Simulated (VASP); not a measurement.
Input of a VASP 6.6.1 run:

Contents of INCAR:

```
SYSTEM = GaN
PREC = Accurate
ENCUT = 600
EDIFF = 1E-6
ISMEAR = 0
SIGMA = 0.02
LREAL = .FALSE.
LASPH = .TRUE.
NELM = 120
ALGO = Normal
ISIF = 2
LWAVE = .FALSE.
LCHARG = .TRUE.
GGA = PE
LELF = .TRUE.
LVHAR = .TRUE.
NBANDS = 16
GGA_COMPAT = .FALSE.
```

File KPOINTS:

```
Automatic mesh
0
G
  10 10 10
  0 0 0
```

POSCAR

```
GaN
1.0
    0.0000000000      2.2744128135      2.2744128135
    2.2744128135      0.0000000000      2.2744128135
    2.2744128135      2.2744128135      0.0000000000
Ga N
1 1
Direct
    0.0000000000      0.0000000000      0.0000000000
    0.2500000000      0.2500000000      0.2500000000
```

Potentials or basis: VASP PAW PBE potentials, release 64 (Ga_d, N).

Command:

```bash
$ cat potpaw_PBE.64/Ga_d/POTCAR potpaw_PBE.64/N/POTCAR > POTCAR
$ mpirun -np 1 vasp_std > vasp.out
```

**Question.** What does it give for the pressure?

**Answer.** -0.1 GPa.

**Question.** Estimate the band gap on the k mesh.

**Answer.** 1.55 eV.

Run time: the PBE single point behind this (2 atoms in its input) took 15 s on one MPI rank of Intel Xeon 8481C. The host was shared with other jobs.
